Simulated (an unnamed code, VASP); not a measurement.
# WSe2: VASP beside the unnamed code

File POSCAR:

```
WSe2
1.0
    3.2488133234      0.0000000000      0.0000000000
   -1.6244066617      2.8135548702      0.0000000000
    0.0000000000      0.0000000000     13.8580994609
W Se
2 4
Direct
    0.6666666667      0.3333333333      0.7500000000
    0.3333333333      0.6666666667      0.2500000000
    0.3333333333      0.6666666667      0.8716422373
    0.6666666667      0.3333333333      0.3716422373
    0.3333333333      0.6666666667      0.6283577627
    0.6666666667      0.3333333333      0.1283577627
```

INCAR.step1

```
SYSTEM = WSe2
ALGO     = Normal         ! electronic algorithm
EDIFF    = 1E-4           ! SCF threshold, eV
ENCUT    = 520            ! plane-wave cutoff, eV
GGA      = PE             ! functional
ISMEAR   = 0              ! smearing method
LASPH    = .TRUE.         ! aspherical terms in the spheres
LCHARG   = .FALSE.        ! write CHGCAR
LREAL    = .FALSE.        ! projectors in reciprocal space
LWAVE    = .TRUE.         ! write WAVECAR
NBANDS   = 35             ! bands
NELM     = 100            ! most SCF steps
PREC     = Accurate       ! precision mode
SIGMA    = 0.02           ! smearing width, eV
```

Contents of INCAR.step2:

```
SYSTEM = WSe2
ALGO     = Normal         ! electronic algorithm
EDIFF    = 1E-7           ! SCF threshold, eV
ENCUT    = 520            ! plane-wave cutoff, eV
ISIF     = 2              ! what is computed and relaxed
ISMEAR   = 0              ! smearing method
ISTART   = 1            
LASPH    = .TRUE.         ! aspherical terms in the spheres
LCHARG   = .FALSE.        ! write CHGCAR
LMIXTAU  = .TRUE.       
LREAL    = .FALSE.        ! projectors in reciprocal space
LWAVE    = .FALSE.        ! write WAVECAR
METAGGA  = R2SCAN         ! meta-GGA
NBANDS   = 35             ! bands
NELM     = 100            ! most SCF steps
PREC     = Accurate       ! precision mode
SIGMA    = 0.02           ! smearing width, eV
```

KPOINTS

```
k-points
0
G
  12 12 2
  0 0 0
```

Input for the unnamed code:

```yaml
crystal:
  lattice:
    - [3.2488133234, 0.0, 0.0]
    - [-1.6244066617, 2.8135548702, 0.0]
    - [0.0, 0.0, 13.8580994609]
  atoms:
    - { symbol: W, position: [0.6666666667, 0.3333333333, 0.75] }
    - { symbol: W, position: [0.3333333333, 0.6666666667, 0.25] }
    - { symbol: Se, position: [0.3333333333, 0.6666666667, 0.8716422373] }
    - { symbol: Se, position: [0.6666666667, 0.3333333333, 0.3716422373] }
    - { symbol: Se, position: [0.3333333333, 0.6666666667, 0.6283577627] }
    - { symbol: Se, position: [0.6666666667, 0.3333333333, 0.1283577627] }
basis:
  ecutwfc: 500
kpoints:
  mp_grid: { grid: [12, 12, 2] }
  band_path: { path: [VBM, CBM], npoints: 2 }
hamiltonian:
  xc: r2scan
scf:
  occupations: { method: gaussian, width: 0.02 }
output:
  forces: true
  stress: true
  eigenvalues: true
checkpoint:
  read: start.run
  write: ck
  compress: false
  write_wavefunctions: false
  write_every: 100000
```

Alike in both runs: task single point; functional r2SCAN; k mesh 12 × 12 × 2; occupations gaussian, width 0.02 eV; no spin polarisation.

|  | VASP | unnamed code |
| --- | --- | --- |
| version | VASP 6.6.1 | unnamed code |
| potentials or method | VASP PAW PBE potentials, release 64 (W_sv, Se) | scalar-relativistic, plane waves, PAW |
| plane-wave cutoff (eV) | 520 | 500 |
| valence electrons in the cell | 52 | 92 |

|  | VASP | unnamed code | unnamed code less VASP |
| --- | --- | --- | --- |
| gap on the k mesh at the Fermi level (eV) | 1.39 | 1.39 | +0.002 |
| least direct gap on the mesh (eV) | 1.86 | 1.86 | +0.003 |
| pressure (GPa) | 3.6 | 3.2 | -0.35 |
| traceless stress, the component that is largest in VASP (GPa) | -3.19 | -3.24 | -0.043 |
| rms of the force components (eV/Å) | 0.023 | 0.001 | -0.0225 |

VASP's potentials were made for PBE, not for r2SCAN. Atom by atom the forces differ by 0.022 eV/Å (rms over components). The functional is the same, so the differences come from potentials, cutoffs and numerics. VASP's potentials hold 52 valence electrons a cell and the unnamed code's 92, so a difference there can come from the potentials and not from the codes.

Neither program's run includes spin-orbit coupling.

Time and hardware:

- unnamed code: 37 s of wall time on 1 thread of an Intel Xeon 6975P-C (Granite Rapids), started by `dft run input.yaml --threads 1 --pin off --max-ram 2560MiB --backend cpu --events-out ev --progress --plain --runs-dir out`.

Each run was timed once on a host shared with other jobs, which can slow it. A run may also have computed things that aren't shown. The unnamed code was a development build. These times show the scale of the cost.
